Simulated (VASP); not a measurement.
# KLa (L11 type) (R-3m) in VASP: notebook, part 2 of 2

VASP 6.6.1. Earlier steps stand in the parts before.

## 3. Electric field gradients, PBE (44.75 Å³/atom)

This run uses another cell than the first one, of 44.75 Å³/atom.

INCAR reads:

```
SYSTEM = KLa
PREC = Accurate
ENCUT = 520
EDIFF = 1E-8
ISMEAR = -1
SIGMA = 0.05
LREAL = .FALSE.
LASPH = .TRUE.
NELM = 80
ALGO = Normal
ISIF = 2
LWAVE = .FALSE.
LCHARG = .FALSE.
GGA = PE
LEFG = .TRUE.
NBANDS = 17
```

KPOINTS reads:

```
regular mesh
0
G
  11 11 11
  0 0 0
```

POSCAR reads:

```
KLa
1.0
    1.8744391654     -1.0822079568      7.3540741772
    0.0000000000      2.1644159135      7.3540741772
   -1.8744391654     -1.0822079568      7.3540741772
K La
1 1
Direct
    0.0000000000      0.0000000000      0.0000000000
    0.5000000000      0.5000000000      0.5000000000
```

Potentials or basis: VASP PAW PBE potentials, release 64 (K_sv, La).

The run is started by

```sh
cat potpaw_PBE.64/K_sv/POTCAR potpaw_PBE.64/La/POTCAR > POTCAR
mpirun -np 1 vasp_std > vasp.out
```

OUTCAR:

```text
SYSTEM = KLa
   PREC = Accurate
   ENCUT = 520
   EDIFF = 1E-8
   ISMEAR = -1
   LREAL = .FALSE.
   LASPH = .TRUE.
   NELM = 80
   ISIF = 2
   GGA = PE

 ion  position               nearest neighbor table
   1  0.000  0.000  0.000-
   2  0.500  0.500  0.500-

  LATTYP: Found a trigonal (rhomboedric) cell.
 ALAT       =     7.6659704702
 COS(alpha) =     0.8804255445

  Lattice vectors:

 A1 = (   1.8744391654,  -1.0822079568,   7.3540741772)
 A2 = (   0.0000000000,   2.1644159135,   7.3540741772)
 A3 = (  -1.8744391654,  -1.0822079568,   7.3540741772)

Analysis of symmetry for initial positions (statically):
=====================================================================
 Subroutine PRICEL returns:
 Original cell was already a primitive cell.

 Routine SETGRP: Setting up the symmetry group for a
[... 669 lines left out ...]
  energy-cutoff  :      520.00
  volume of cell :       89.51
      direct lattice vectors                 reciprocal lattice vectors
     1.874439165 -1.082207957  7.354074177     0.266746454 -0.154006137  0.045326349
     0.000000000  2.164415914  7.354074177     0.000000000  0.308012274  0.045326349
    -1.874439165 -1.082207957  7.354074177    -0.266746454 -0.154006137  0.045326349

 POSITION                                       TOTAL-FORCE (eV/Angst)
 -----------------------------------------------------------------------------------
      0.00000      0.00000      0.00000         0.000000     -0.000000      0.000000
      0.00000     -0.00000     11.03111         0.000000      0.000000      0.000000
 -----------------------------------------------------------------------------------
    total drift:                                0.000000     -0.000000      0.000000

  FREE ENERGIE OF THE ION-ELECTRON SYSTEM (eV)
  ---------------------------------------------------
  free  energy   TOTEN  =        -5.2012004323 eV

  energy  without entropy=       -5.1829846475  energy(sigma->0) =       -5.19209254

 Electric field gradients (V/A^2)
---------------------------------------------------------------------
 ion       V_xx      V_yy      V_zz      V_xy      V_xz      V_yz
---------------------------------------------------------------------
   1      12.537    12.537   -25.074     0.000    -0.000     0.000
   2      30.432    30.432   -60.864    -0.000    -0.000     0.000
---------------------------------------------------------------------

 Electric field gradients after diagonalization (V/A^2)
 (convention: |V_zz| > |V_xx| > |V_yy|)
----------------------------------------------------------------------
 ion       V_xx      V_yy      V_zz     asymmetry (V_yy - V_xx)/ V_zz
----------------------------------------------------------------------
   1      12.537    12.537   -25.074       0.000
   2      30.432    30.432   -60.864       0.000
----------------------------------------------------------------------

           NMR quadrupolar parameters

 Cq : quadrupolar parameter    Cq=e*Q*V_zz/h
 eta: asymmetry parameters     (V_yy - V_xx)/ V_zz
 Q  : nuclear electric quadrupole moment in mb (millibarn)
----------------------------------------------------------------------
 ion       Cq(MHz)       eta       Q (mb)
----------------------------------------------------------------------
   1      -0.061       0.000       1.000
   2      -0.147       0.000       1.000
----------------------------------------------------------------------
```

stdout:

```text
POSCAR found type information on POSCAR K La
 POSCAR found :  2 types and       2 ions
 scaLAPACK will be used
 LDA part: xc-table for (Slater+PW92), standard interpolation
 POSCAR, INCAR and KPOINTS ok, starting setup
 FFT: planning ... GRIDC
 FFT: planning ... GRID_SOFT
 FFT: planning ... GRID
 WAVECAR not read
 entering main loop
ion   1

ion   2
```

Run time: 13 min. Hardware: 1 thread of AMD EPYC 9R45 (Zen 5), shared host; peak memory 0.65 GiB.

Results:

```yaml
Free_energy: -5.2012 eV
Pressure: 0.4 GPa
Band_gap_on_the_k_mesh: zero (bands 10 and 11 overlap by 0.55 eV)
Largest_electric_field_gradient_by_atom: K -25.1; La -60.9 V/Å²
```

Electric field gradients, principal values (V/Å²):
```tsv
atom	least	middle	greatest (by size)
1 K	12.537	12.537	-25.074
2 La	30.432	30.432	-60.864
```

Caveat: without QUAD_EFG the Cq values of the log hold for a quadrupole moment of 1 mb, not for the nuclei; spin-orbit coupling is left out, which moves the levels of the heavy elements.

## 4. Electric field gradients, PBE

This run uses another cell than the first one, of 46.14 Å³/atom.

INCAR reads:

```
PREC = Accurate ; ENCUT = 520
EDIFF = 1E-8 ; ISMEAR = -1
SIGMA = 0.05 ; LREAL = False
LASPH = True ; NELM = 80
ALGO = Normal ; ISIF = 2
LWAVE = False ; LCHARG = False
GGA = PE ; LEFG = True
NBANDS = 17
```

KPOINTS reads:

```
regular mesh
0
Gamma
  11 11 11
```

POSCAR reads:

```
KLa
1.0
    1.8935674168     -1.0932516578      7.4291209337
    0.0000000000      2.1865033157      7.4291209337
   -1.8935674168     -1.0932516578      7.4291209337
K La
1 1
Direct
    0.0000000000      0.0000000000      0.0000000000
    0.5000000000      0.5000000000      0.5000000000
```

Potentials or basis: VASP PAW PBE potentials, release 64 (K_sv, La).

The run is started by

```sh
cat potpaw_PBE.64/K_sv/POTCAR potpaw_PBE.64/La/POTCAR > POTCAR
mpirun -np 1 vasp_std > vasp.out
```

OUTCAR:

```text
PREC = Accurate
   ENCUT = 520
   EDIFF = 1E-8
   ISMEAR = -1
   LREAL = False
   LASPH = True
   NELM = 80
   ISIF = 2
   GGA = PE

 ion  position               nearest neighbor table
   1  0.000  0.000  0.000-
   2  0.500  0.500  0.500-

  LATTYP: Found a trigonal (rhomboedric) cell.
 ALAT       =     7.7442000618
 COS(alpha) =     0.8804255445

  Lattice vectors:

 A1 = (   1.8935674168,  -1.0932516578,   7.4291209337)
 A2 = (   0.0000000000,   2.1865033157,   7.4291209337)
 A3 = (  -1.8935674168,  -1.0932516578,   7.4291209337)

Analysis of symmetry for initial positions (statically):
=====================================================================
 Subroutine PRICEL returns:
 Original cell was already a primitive cell.

 Routine SETGRP: Setting up the symmetry group for a
 trigonal (rhombohedral) supercell.

 Subroutine GETGRP returns: Found 12 space group operations
[... 667 lines left out ...]
  volume of cell :       92.28
      direct lattice vectors                 reciprocal lattice vectors
     1.893567417 -1.093251658  7.429120934     0.264051861 -0.152450413  0.044868476
     0.000000000  2.186503316  7.429120934     0.000000000  0.304900826  0.044868476
    -1.893567417 -1.093251658  7.429120934    -0.264051861 -0.152450413  0.044868476

 POSITION                                       TOTAL-FORCE (eV/Angst)
 -----------------------------------------------------------------------------------
      0.00000      0.00000      0.00000        -0.000000     -0.000000      0.000000
      0.00000      0.00000     11.14368         0.000000      0.000000      0.000000
 -----------------------------------------------------------------------------------
    total drift:                                0.000000     -0.000000      0.000000

  FREE ENERGIE OF THE ION-ELECTRON SYSTEM (eV)
  ---------------------------------------------------
  free  energy   TOTEN  =        -5.2050832557 eV

  energy  without entropy=       -5.1855445400  energy(sigma->0) =       -5.19531390

 Electric field gradients (V/A^2)
---------------------------------------------------------------------
 ion       V_xx      V_yy      V_zz      V_xy      V_xz      V_yz
---------------------------------------------------------------------
   1      11.963    11.963   -23.925    -0.000    -0.000    -0.000
   2      27.769    27.769   -55.538    -0.000    -0.000    -0.000
---------------------------------------------------------------------

 Electric field gradients after diagonalization (V/A^2)
 (convention: |V_zz| > |V_xx| > |V_yy|)
----------------------------------------------------------------------
 ion       V_xx      V_yy      V_zz     asymmetry (V_yy - V_xx)/ V_zz
----------------------------------------------------------------------
   1      11.963    11.963   -23.925       0.000
   2      27.769    27.769   -55.538       0.000
----------------------------------------------------------------------

           NMR quadrupolar parameters

 Cq : quadrupolar parameter    Cq=e*Q*V_zz/h
 eta: asymmetry parameters     (V_yy - V_xx)/ V_zz
 Q  : nuclear electric quadrupole moment in mb (millibarn)
----------------------------------------------------------------------
 ion       Cq(MHz)       eta       Q (mb)
----------------------------------------------------------------------
   1      -0.058       0.000       1.000
   2      -0.134       0.000       1.000
----------------------------------------------------------------------
```

It took 12 min on 1 thread of AMD EPYC 9R45 (Zen 5), shared host; peak memory 0.65 GiB.

Results:

```yaml
Free_energy: -5.2051 eV
Pressure: 0.0 GPa
Band_gap_on_the_k_mesh: zero (bands 10 and 11 overlap by 0.52 eV)
Largest_electric_field_gradient_by_atom: K -23.9; La -55.5 V/Å²
```

Levels at points of the mesh, in eV from the Fermi level:
| k point | band 7 | band 8 | band 9 | band 10 | band 11 | band 12 | band 13 | band 14 |
| --- | --- | --- | --- | --- | --- | --- | --- | --- |
| (0.00, 0.00, 0.00) | -15.09 | -15.09 | -2.89 | -1.13 | 0.48 | 0.99 | 1.30 | 1.39 |

Electric field gradients, principal values (V/Å²):
| atom | least | middle | greatest (by size) |
| --- | --- | --- | --- |
| 1 K | 11.963 | 11.963 | -23.925 |
| 2 La | 27.769 | 27.769 | -55.538 |

Caveat: without QUAD_EFG the Cq values of the log hold for a quadrupole moment of 1 mb, not for the nuclei; spin-orbit coupling is left out, which moves the levels of the heavy elements.

## 5. Overview

| cell | gap on the mesh (eV) | pressure (GPa) |
| --- | --- | --- |
| a = 7.587 Å, angles 28.3°, 2 atoms | none | 0.9 |
| a = 7.666 Å, angles 28.3°, 2 atoms | none | 0.4 |
| a = 7.744 Å, angles 28.3°, 2 atoms | none | 0.0 |

Alike in all rows: task electric field gradients; level PBE; potentials or basis VASP PAW PBE potentials, release 64 (K_sv, La); no spin polarisation; k mesh 11 × 11 × 11; cutoff (eV) 520; smearing fermi-dirac 0.05 eV.

Caveats: spin-orbit coupling is left out, which moves the levels of the heavy elements.

Total energies depend on the potentials used, so only differences within one code and one set of settings carry meaning.
